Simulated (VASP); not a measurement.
# Sr2FeCl (R-3m) in VASP: notebook

The runs below take Sr2FeCl through single point, relaxation of cell and atoms, with PBE.

All numbers are computed with VASP 6.6.1; they aren't measurements. Logs are shortened: lines on timing, memory, paths and dates and some standing lists are left out, and cuts for length are marked.

**1. The cell of the first run**

Symmetry: R-3m, No. 166, trigonal system. The conventional cell has a = 4.004 Å, b = 4.004 Å, c = 24.681 Å, α = 90.00°, β = 90.00°, γ = 120.00°. Fe (site symmetry -3m) has 6 Sr at 3.00 Å within 3.9 Å. Cl (site symmetry -3m) has 6 Sr at 3.19 Å and 6 Cl at 4.00 Å within 4.2 Å. Within 3.9 Å of Sr (site symmetry 3m) lie 3 Fe at 3.00 Å and 3 Cl at 3.19 Å.

**2. Single point, PBE**

The input, INCAR:

```
SYSTEM = Sr2FeCl
ALGO = Normal ; EDIFF = 1E-7
ENCUT = 520 ; GGA = PE
ISIF = 2 ; ISMEAR = -1
LASPH = .TRUE. ; LCHARG = .FALSE.
LREAL = .FALSE. ; LWAVE = .FALSE.
NBANDS = 26 ; NELM = 60
PREC = Accurate ; SIGMA = 0.1
```

The input, KPOINTS:

```
k-points
0
G
  5 5 5
  0 0 0
```

The input, POSCAR:

```
Sr2FeCl
1.0
    2.0022307313      3.4679653551      0.0000001649
   -2.0022307313      3.4679653551      0.0000001649
    0.0000000000     -2.3119772946      8.2270279000
Fe Cl Sr
1 1 2
Direct
    0.5000000000      0.5000000000      0.5000000000
    0.0000000000      0.0000000000      0.0000000000
    0.2441056888      0.2441056888      0.7323170663
    0.7558943112      0.7558943112      0.2676829337
```

Potentials or basis: VASP PAW PBE potentials, release 64 (Fe, Cl, Sr_sv).

Command:

```sh
$ cat potpaw_PBE.64/Fe/POTCAR potpaw_PBE.64/Cl/POTCAR potpaw_PBE.64/Sr_sv/POTCAR > POTCAR
$ mpirun -np 1 vasp_std > vasp.out
```

OUTCAR:

```text
SYSTEM = Sr2FeCl
   EDIFF = 1E-7
   ENCUT = 520
   GGA = PE
   ISIF = 2
   ISMEAR = -1
   LASPH = .TRUE.
   LREAL = .FALSE.
   NELM = 60
   PREC = Accurate

 ion  position               nearest neighbor table
   1  0.500  0.500  0.500-   3 3.00   4 3.00   3 3.00   3 3.00   4 3.00   4 3.00
   2  0.000  0.000  0.000-   4 3.19   4 3.19   3 3.19   3 3.19   3 3.19   4 3.19
   3  0.244  0.244  0.732-   1 3.00   1 3.00   1 3.00   2 3.19   2 3.19   2 3.19   4 4.47   4 4.47
                             4 4.47   4 4.97   4 4.97   4 4.97
   4  0.756  0.756  0.268-   1 3.00   1 3.00   1 3.00   2 3.19   2 3.19   2 3.19   3 4.47   3 4.47
                             3 4.47   3 4.97   3 4.97   3 4.97

  LATTYP: Found a trigonal (rhomboedric) cell.
 ALAT       =     8.5457139595
 COS(alpha) =     0.8902103155

  Lattice vectors:

 A1 = (  -2.0022307313,   1.1559880605,   8.2270280649)
 A2 = (   0.0000000000,  -2.3119772946,   8.2270279000)
 A3 = (   2.0022307313,   1.1559880605,   8.2270280649)

Analysis of symmetry for initial positions (statically):
=====================================================================
 Subroutine PRICEL returns:
 Original cell was already a primitive cell.

 Routine SETGRP: Setting up the symmetry group for a
 trigonal (rhombohedral) supercell.

 Subroutine GETGRP returns: Found 12 space group operations
 (whereof 12 operations were pure point group operations)
 out of a pool of 12 trial point group operations.

The static configuration has the point symmetry D_3d.

Analysis of symmetry for dynamics (positions and initial velocities):
=====================================================================
 Subroutine PRICEL returns:
 Original cell was already a primitive cell.

 Routine SETGRP: Setting up the symmetry group for a
 trigonal (rhombohedral) supercell.

 Subroutine GETGRP returns: Found 12 space group operations
 (whereof 12 operations were pure point group operations)
 out of a pool of 12 trial point group operations.

The dynamic configuration has the point symmetry D_3d.

 Subroutine INISYM returns: Found 12 space group operations
 (whereof 12 operations are pure point group operations),
 and found     1 'primitive' translations

----------------------------------------------------------------------------------------

                                     Primitive cell

  volume of cell :     114.2515

  direct lattice vectors                    reciprocal lattice vectors
     2.002230731  3.467965355  0.000000165     0.249721469  0.144176756  0.040516866
    -2.002230731  3.467965355  0.000000165    -0.249721469  0.144176756  0.040516866
     0.000000000 -2.311977295  8.227027900     0.000000000 -0.000000006  0.121550577

  length of vectors
     4.004461463  4.004461463  8.545713960     0.291186135  0.291186135  0.121550577

  position of ions in fractional coordinates (direct lattice)
     0.500000000  0.500000000  0.500000000
     0.000000000  0.000000000  0.000000000
     0.244105689  0.244105689  0.732317066
     0.755894311  0.755894311  0.267682934

  ion indices of the primitive-cell ions
   primitive index   ion index
                 1           1
                 2           2
                 3           3
                 4           4

----------------------------------------------------------------------------------------

 KPOINTS: k-points

Automatic generation of k-mesh.
 Grid dimensions read from file:
 generate k-points for:    5    5    5

 Generating k-lattice:

  Cartesian coordinates                     Fractional coordinates (reciprocal lattice)
     0.049944294  0.028835351  0.008103373     0.200000000 -0.000000000  0.000000000
    -0.049944294  0.028835351  0.008103373    -0.000000000  0.200000000  0.000000000
     0.000000000 -0.000000001  0.024310115     0.000000000  0.000000000  0.200000000

  Length of vectors
     0.058237227  0.058237227  0.024310115

  Shift w.r.t. Gamma in fractional coordinates (k-lattice)
     0.000000000  0.000000000  0.000000000

 Subroutine IBZKPT returns following result:
 ===========================================

 Found     19 irreducible k-points:

 Following reciprocal coordinates:
            Coordinates               Weight
  0.000000  0.000000  0.000000      1.000000
  0.200000 -0.000000  0.000000      6.000000
  0.400000  0.000000  0.000000      6.000000
  0.200000  0.200000  0.000000      6.000000
  0.400000  0.200000  0.000000     12.000000
 -0.400000  0.200000  0.000000     12.000000
[... 11 lines left out ...]
  0.000000  0.000000  0.400000      2.000000
  0.200000 -0.000000  0.400000      6.000000
   k-points           NKPTS =     19   k-points in BZ     NKDIM =     19   number of bands    NBANDS=     26
   number of dos      NEDOS =    301   number of ions     NIONS =      4
   total plane-waves  NPLWV =  57600
   dimension x,y,z NGX =    30 NGY =   30 NGZ =   64
   dimension x,y,z NGXF=    60 NGYF=   60 NGZF=  128
   ions per type =               1   1   2
   NGX,Y,Z   is equivalent  to a cutoff of  12.45, 12.45, 12.45 a.u.
   NGXF,Y,Z  is equivalent  to a cutoff of  24.91, 24.91, 24.90 a.u.
 SYSTEM =  Sr2FeCl
   PREC   = accura    normal or accurate (medium, high low for compatibility)
   ISTART =      0    job   : 0-new  1-cont  2-samecut
   ICHARG =      2    charge: 1-file 2-atom 10-const
   ISPIN  =      1    spin polarized calculation?
   LNONCOLLINEAR =      F non collinear calculations
   LSORBIT =      F    spin-orbit coupling
   LASPH  =      T    aspherical Exc in radial PAW
   ENCUT  =  520.0 eV  38.22 Ry    6.18 a.u.   7.45  7.45 15.89*2*pi/ulx,y,z
   NELM   =     60;   NELMIN=  2; NELMDL= -5     # of ELM steps
   EDIFF  = 0.1E-06   stopping-criterion for ELM
   LREAL  =      F    real-space projection
   EDIFFG = 0.1E-05   stopping-criterion for IOM
   NSW    =      0    number of steps for IOM
   IBRION =     -1    ionic relax: 0-MD 1-quasi-New 2-CG
   NFREE  =      0    steps in history (QN), initial steepest desc. (CG)
   ISIF   =      2    stress and relaxation
   ISYM   =      2    0-nonsym 1-usesym 2-fastsym
   POTIM  = 0.5000    time-step for ionic-motion
   TEBEG  =    0.0;   TEEND  =   0.0 temperature during run
   PSTRESS=    0.0 pullay stress
   NELECT =      35.0000    total number of electrons
   NUPDOWN=      -1.0000    fix difference up-down
   EMIN   =  10.00;   EMAX   =-10.00  energy-range for DOS
   EFERMI =   0.00;   METHOD = LEGACY
   ISMEAR =    -1;   SIGMA  =   0.10  broadening in eV -4-tet -1-fermi 0-gaus
   EFERMI_NEDOS =   21; number of points for ismear=-14 and -15
   IALGO  =     38    algorithm
   IMIX   =      4    mixing-type and parameters
     AMIX     =   0.40;   BMIX     =  1.00
     AMIX_MAG =   1.60;   BMIX_MAG =  1.00
  volume/ion in A,a.u.               =      28.56       192.75
  Fermi-wavevector in a.u.,A,eV,Ry     =   1.103596  2.085495 16.570872  1.217925
  Thomas-Fermi vector in A             =   2.240057
   LORBIT       =      0    0 simple, 1 ext, 2 COOP (PROOUT), +10 PAW based schemes
   GGA     = PE    functional components
   LHFCALC =     F    Hartree Fock is set to
   AEXX    =    0.0000 exact exchange contribution
   IVDW    =     0    specifies the selected vdW correction
   LEPSILON=     F    determine dielectric tensor
   LRPA    =     F    only Hartree local field effects (RPA)
 non-spin polarized calculation
  energy-cutoff  :      520.00
  volume of cell :      114.25
 maximum number of plane-waves:      3111
 NGX is ok and might be reduce to    30
   NGX = 15   NGY = 15   NGZ = 31

 number of electron      34.9999997 magnetization

 Free energy of the ion-electron system (eV)
  ---------------------------------------------------
  ext. energy  EPLUGINS =         0.00000000
  ---------------------------------------------------
  free energy    TOTEN  =       -14.36115787 eV

  energy without entropy =      -14.13677749  energy(sigma->0) =      -14.24896768

 E-fermi :   3.1948     XC(G=0):  -8.8914

 val. band max:        3.1928291670   @ k =   0.2000  -0.0000   0.2000
 cond. band min:       3.2489841600   @ k =   0.4000   0.4000   0.2000
 fundamental gap:      0.0561549930
 Fermi energy:         3.1948281085

 k-point     1 :       0.0000    0.0000    0.0000
  band No.  band energies     occupation
      1     -32.3203      2.00000
      2     -32.3143      2.00000
      3     -14.8188      2.00000
      4     -14.3357      2.00000
      5     -14.2508      2.00000
      6     -14.2508      2.00000
[... 18 lines left out ...]
     25       6.7053      0.00000
     26       7.7379      0.00000

 k-point     2 :       0.2000   -0.0000    0.0000
  band No.  band energies     occupation
      1     -32.3112      2.00000
      2     -32.3067      2.00000
      3     -14.7415      2.00000
      4     -14.3766      2.00000
      5     -14.3657      2.00000
      6     -14.3244      2.00000
[... 18 lines left out ...]
     25       7.1410      0.00000
     26       7.2944      0.00000

 k-point     3 :       0.4000    0.0000    0.0000
  band No.  band energies     occupation
      1     -32.2962      2.00000
      2     -32.2946      2.00000
      3     -14.7226      2.00000
      4     -14.5441      2.00000
      5     -14.4057      2.00000
      6     -14.3277      2.00000
[... 18 lines left out ...]
     25       7.4789      0.00000
     26       8.4323      0.00000

 k-point     4 :       0.2000    0.2000    0.0000
  band No.  band energies     occupation
      1     -32.3111      2.00000
      2     -32.3068      2.00000
      3     -14.7377      2.00000
      4     -14.3852      2.00000
      5     -14.3626      2.00000
      6     -14.3250      2.00000
[... 18 lines left out ...]
     25       7.1633      0.00000
     26       7.1880      0.00000

 k-point     5 :       0.4000    0.2000    0.0000
  band No.  band energies     occupation
      1     -32.2992      2.00000
      2     -32.2968      2.00000
      3     -14.6928      2.00000
      4     -14.4772      2.00000
      5     -14.4142      2.00000
      6     -14.3463      2.00000
[... 18 lines left out ...]
     25       7.0238      0.00000
     26       7.3415      0.00000

 k-point     6 :      -0.4000    0.2000    0.0000
  band No.  band energies     occupation
      1     -32.2914      2.00000
      2     -32.2910      2.00000
      3     -14.6984      2.00000
      4     -14.5338      2.00000
      5     -14.4094      2.00000
      6     -14.3935      2.00000
[... 282 lines left out ...]
 k-point    16 :      -0.4000    0.2000    0.2000
  band No.  band energies     occupation
      1     -32.2915      2.00000
      2     -32.2909      2.00000
      3     -14.7067      2.00000
      4     -14.5265      2.00000
      5     -14.4191      2.00000
      6     -14.3862      2.00000
[... 18 lines left out ...]
     25       7.1851      0.00000
     26       7.8590      0.00000

 k-point    17 :       0.4000    0.4000    0.2000
  band No.  band energies     occupation
      1     -32.2960      2.00000
      2     -32.2948      2.00000
      3     -14.7427      2.00000
      4     -14.5352      2.00000
      5     -14.3626      2.00000
      6     -14.3519      2.00000
[... 18 lines left out ...]
     25       7.4406      0.00000
     26       7.6577      0.00000

 k-point    18 :       0.0000    0.0000    0.4000
  band No.  band energies     occupation
      1     -32.3191      2.00000
      2     -32.3155      2.00000
      3     -14.7718      2.00000
      4     -14.4164      2.00000
      5     -14.2504      2.00000
      6     -14.2504      2.00000
[... 18 lines left out ...]
     25       7.1578      0.00000
     26       7.4735      0.00000

 k-point    19 :       0.2000   -0.0000    0.4000
  band No.  band energies     occupation
      1     -32.3102      2.00000
      2     -32.3077      2.00000
      3     -14.7204      2.00000
      4     -14.4023      2.00000
      5     -14.3548      2.00000
      6     -14.3429      2.00000
[... 18 lines left out ...]
     25       7.2207      0.00000
     26       7.4755      0.00000

------------------------ aborting loop because EDIFF is reached ----------------------------------------

  FORCE on cell =-STRESS in cart. coord.  units (eV):
  Direction    XX          YY          ZZ          XY          YZ          ZX
  --------------------------------------------------------------------------------------
  -------------------------------------------------------------------------------------
  Total        0.0608454      0.0608454      0.0515104      0.0000000      0.0000000     -0.0000000
  in kB        0.8532499      0.8532499      0.7223437      0.0000000      0.0000000     -0.0000000
  external PRESSURE =       0.8096145 kB  Pullay stress =       0.0000000 kB

 VOLUME and BASIS-vectors are now :
 -----------------------------------------------------------------------------
  energy-cutoff  :      520.00
  volume of cell :      114.25
      direct lattice vectors                 reciprocal lattice vectors
     2.002230731  3.467965355  0.000000165     0.249721469  0.144176756  0.040516866
    -2.002230731  3.467965355  0.000000165    -0.249721469  0.144176756  0.040516866
     0.000000000 -2.311977295  8.227027900     0.000000000 -0.000000006  0.121550577

 POSITION                                       TOTAL-FORCE (eV/Angst)
 -----------------------------------------------------------------------------------
      0.00000      2.31198      4.11351         0.000000     -0.000000      0.000000
      0.00000      0.00000      0.00000        -0.000000     -0.000000      0.000000
      0.00000     -0.00000      6.02479        -0.000000     -0.000000      0.007636
      0.00000      4.62395      2.20224        -0.000000      0.000000     -0.007636
 -----------------------------------------------------------------------------------
    total drift:                               -0.000000     -0.000000      0.000000

  FREE ENERGIE OF THE ION-ELECTRON SYSTEM (eV)
  ---------------------------------------------------
  free  energy   TOTEN  =       -14.3611578678 eV

  energy  without entropy=      -14.1367774919  energy(sigma->0) =      -14.24896768
```

Wall time 40 s (1 thread of Intel Xeon 6975P-C (Granite Rapids), shared host); peak memory 0.26 GiB.

Results:

| Property | Result |
| --- | --- |
| Free energy | -14.3612 eV |
| Pressure | 0.1 GPa |
| Largest force | 0.008 eV/Å |

Forces on the atoms (eV/Å):
```
Fe   0.000  0.000  0.000
Cl   0.000  0.000  0.000
Sr   0.000  0.000  0.008
Sr   0.000  0.000 -0.008
```

Caveat: the k points lie up to 0.37 Å⁻¹ apart; an odd number of electrons without spin polarisation forces a metal; a magnetic or distorted state may lie lower; the run has no spin polarisation. With open d or f shells a metallic result of PBE can be an artefact of self-interaction; +U or a hybrid may open a gap.

**3. Single point, PBE**

The input, INCAR:

```
ALGO = Normal ; EDIFF = 1E-6
ENCUT = 520 ; GGA = PE
ISIF = 2 ; ISMEAR = -1
LASPH = True ; LCHARG = False
LREAL = False ; LWAVE = False
NBANDS = 26 ; NELM = 80
PREC = Accurate ; SIGMA = 0.1
```

The input, KPOINTS:

```
k-points
0
Gamma
  5 5 5
```

The input, POSCAR:

```
Sr2FeCl
1.0
    2.0022302633      3.4679645445      0.0000001649
   -2.0022302633      3.4679645445      0.0000001649
    0.0000000000     -2.3119767542      8.2270476572
Fe Cl Sr
1 1 2
Direct
    0.5000000000      0.5000000000      0.5000000000
    0.0000000000      0.0000000000      0.0000000000
    0.2441055157      0.2441055157      0.7323165471
    0.7558944843      0.7558944843      0.2676834529
```

Potentials or basis: VASP PAW PBE potentials, release 64 (Fe, Cl, Sr_sv).

Command:

```sh
$ cat potpaw_PBE.64/Fe/POTCAR potpaw_PBE.64/Cl/POTCAR potpaw_PBE.64/Sr_sv/POTCAR > POTCAR
$ mpirun -np 1 vasp_std > vasp.out
```

Wall time 38 s (1 thread of Intel Xeon 6975P-C (Granite Rapids), shared host); peak memory 0.26 GiB.

The run converged. Its results:

| Item | Value |
| --- | --- |
| Free energy | -14.3612 eV |
| Pressure | 0.1 GPa |
| Largest force | 0.008 eV/Å |

Forces on the atoms (eV/Å):
```
Fe   0.000  0.000  0.000
Cl   0.000  0.000  0.000
Sr   0.000  0.000  0.008
Sr   0.000  0.000 -0.008
```

Levels at points of the mesh, in eV from the Fermi level:
```tsv
k point	band 13	band 14	band 15	band 16	band 17	band 18	band 19	band 20	band 21	band 22
(0.00, 0.00, 0.00)	-3.51	-0.86	-0.43	-0.42	-0.42	-0.31	-0.31	1.96	2.29	3.11
```

Caveat: the k points lie up to 0.37 Å⁻¹ apart; an odd number of electrons without spin polarisation forces a metal; a magnetic or distorted state may lie lower; the run has no spin polarisation.

**4. Relaxation of cell and atoms, PBE**

This run uses another cell than the first one, of 23.25 Å³/atom, 0.814 times its volume.

The input, INCAR:

```
SYSTEM = Sr2FeCl
ALGO = Normal
EDIFF = 1E-6
EDIFFG = -0.01
ENCUT = 600
GGA = PE
IBRION = 2
ISIF = 3
ISMEAR = -1
LASPH = .True.
LCHARG = .False.
LREAL = .False.
LWAVE = .False.
NELM = 80
NSW = 60
PREC = Accurate
SIGMA = 0.1
```

The input, KPOINTS:

```
k-points
0
Gamma
  5 5 5
  0 0 0
```

The input, POSCAR:

```
Sr2FeCl
1.0
    1.9567720000      3.3892220000      0.0000000000
   -1.9567720000      3.3892220000      0.0000000000
    0.0000000000     -2.2594820000      7.0105840000
Fe Cl Sr
1 1 2
Direct
    0.5000000000      0.5000000000      0.5000000000
    0.0000000000      0.0000000000      0.0000000000
    0.2308000000      0.2308000000      0.6924000000
    0.7692000000      0.7692000000      0.3076000000
```

Command:

```sh
$ cat potpaw_PBE.64/Fe/POTCAR potpaw_PBE.64/Cl/POTCAR potpaw_PBE.64/Sr_sv/POTCAR > POTCAR
$ mpirun -np 1 vasp_std > vasp.out
```

Run time: 3.8 min. Hardware: 1 thread of Intel Xeon 6975P-C (Granite Rapids), shared host; peak memory 0.27 GiB.

Results (log left out):

```
Free energy                            : -14.3577 eV
Relaxed volume                         : 28.66 Å³/atom
Relaxed cell                           : a = 4.011 Å, b = 4.011 Å, c = 8.547 Å, α = 103.57°, β = 103.57°, γ = 60.00°
Space group after relaxing (to 0.05 Å) : R-3m (No. 166)
Energy gained by relaxing              : 438.1 meV/atom
Ionic steps                            : 11
Pressure after relaxing                : 0.0 GPa
```

Forces in eV/Å, atoms in the order of the input:
```
Fe   0.000  0.000  0.000
Cl   0.000  0.000  0.000
Sr   0.000  0.000 -0.002
Sr   0.000  0.000  0.002
```

The path:
| step | energy change (eV) | largest force (eV/Å) | pressure (GPa) | volume (Å³) |
| --- | --- | --- | --- | --- |
| 1 | 0.0000 | 3.0759 | 14.54 | 92.99 |
| 2 | -1.5698 | 0.6122 | -0.74 | 124.37 |
| 3 | -1.5700 | 0.5989 | -0.80 | 124.64 |
| 4 | -1.6312 | 0.4724 | -0.64 | 122.55 |
| 5 | -1.7242 | 0.1711 | -0.19 | 117.69 |
| 6 | -1.6605 | 0.6024 | 1.52 | 107.93 |
| 7 | -1.7444 | 0.0420 | 0.18 | 114.83 |
| 8 | -1.7449 | 0.0719 | 0.19 | 114.41 |
| 9 | -1.7501 | 0.0623 | -0.09 | 115.22 |
| 10 | -1.7508 | 0.0564 | -0.23 | 115.71 |
| 11 | -1.7523 | 0.0025 | -0.04 | 114.63 |

Final structure:
```xyz
4
Lattice="2.0056 3.4737 0.0000 -2.0056 3.4737 0.0000 0.0000 -2.3158 8.2271" Properties=species:S:1:pos:R:3 pbc="T T T"
Fe    0.0000    2.3158    4.1136
Cl    0.0000    0.0000    0.0000
Sr    0.0000    0.0000    6.0256
Sr    0.0000    4.6317    2.2016
```

Levels at points of the mesh, in eV from the Fermi level:
| k point | band 13 | band 14 | band 15 | band 16 | band 17 | band 18 | band 19 | band 20 | band 21 |
| --- | --- | --- | --- | --- | --- | --- | --- | --- | --- |
| (0.00, 0.00, 0.00) | -3.51 | -0.86 | -0.43 | -0.41 | -0.41 | -0.31 | -0.31 | 1.95 | 2.29 |

Caveat: the k points lie up to 0.37 Å⁻¹ apart in the final cell; the volume moved by over 15 % at a fixed basis, so the end points are rough; an odd number of electrons without spin polarisation forces a metal; a magnetic or distorted state may lie lower; the run has no spin polarisation. With open d or f shells a metallic result of PBE can be an artefact of self-interaction; +U or a hybrid may open a gap.
